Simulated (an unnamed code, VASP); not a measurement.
## One calculation of RbCl, two programs

File INCAR:

```
SYSTEM = RbCl
  ALGO = Normal
  EDIFF = 1E-6
  ENCUT = 500
  GGA = PE
  GGA_COMPAT = .False.
  ISIF = 2
  ISMEAR = -1
  LASPH = .True.
  LCHARG = .False.
  LREAL = .False.
  LWAVE = .False.
  NBANDS = 15
  NELM = 120
  PREC = Accurate
  SIGMA = 0.05
```

Contents of KPOINTS:

```
k-points
0
Gamma
  7 7 7
  0 0 0
```

POSCAR

```
RbCl
1.0
    0.0000000000      3.2071649199      3.2071649199
    3.2071649199      0.0000000000      3.2071649199
    3.2071649199      3.2071649199      0.0000000000
Rb Cl
1 1
Direct
    0.0000000000      0.0000000000      0.0000000000
    0.5000000000      0.5000000000      0.5000000000
```

Contents of input.yaml:

```yaml
crystal:
  lattice:
    - [0.0, 3.2071649199, 3.2071649199]
    - [3.2071649199, 0.0, 3.2071649199]
    - [3.2071649199, 3.2071649199, 0.0]
  atoms:
    - { symbol: Rb, position: [0.0, 0.0, 0.0] }
    - { symbol: Cl, position: [0.5, 0.5, 0.5] }
kpoints:
  mp_grid: { grid: [7, 7, 7] }
scf:
  occupations: { method: fermi_dirac, width: 0.05 }
hamiltonian:
  xc: pbe
  pseudopotentials: { kind: all_electron, lapw: { basis_error: 0.0005 } }
output:
  forces: true
  stress: true
  eigenvalues: true
```

Change from the starting cell: volume scaled by 0.94.

Alike in both runs: task single point; functional PBE; k mesh 7 × 7 × 7; occupations fermi-dirac, width 0.05 eV; no spin polarisation.

```csv
,VASP,unnamed code
version,VASP 6.6.1,unnamed code
potentials or method,"VASP PAW PBE potentials, release 64 (Rb_sv, Cl), cutoff 500 eV","all-electron LAPW, scalar-relativistic"
```

VASP gave:

```
gap on the k mesh at the Fermi level (eV) : 5.25
least direct gap on the mesh (eV)         : 5.25
pressure (GPa)                            : 2.6
```

**Question.** Estimate the unnamed code's values.

**Answer.** gap on the k mesh at the Fermi level (eV): 5.26; least direct gap on the mesh (eV): 5.26; pressure (GPa): 2.6.

The unnamed code ran all-electron here, and VASP with PAW potentials.

How long it took:

|  | VASP | unnamed code |
| --- | --- | --- |
| wall time | not given | 3.3 s |
| run on | 1 core | 1 thread |
| processor | AMD EPYC 7R13 | Arm Neoverse V2 |
| launch command | `mpirun -np 1 vasp_std > vasp.out` | `dft run input.yaml --threads 1 --pin off --max-ram 2560MiB --backend cpu --events-out ev --progress --plain --runs-dir out` |

Each time is that of a single run on a host shared with other jobs, which can slow it. A time includes anything else that the run computed. The unnamed code was a development build. These times show the scale of the cost.
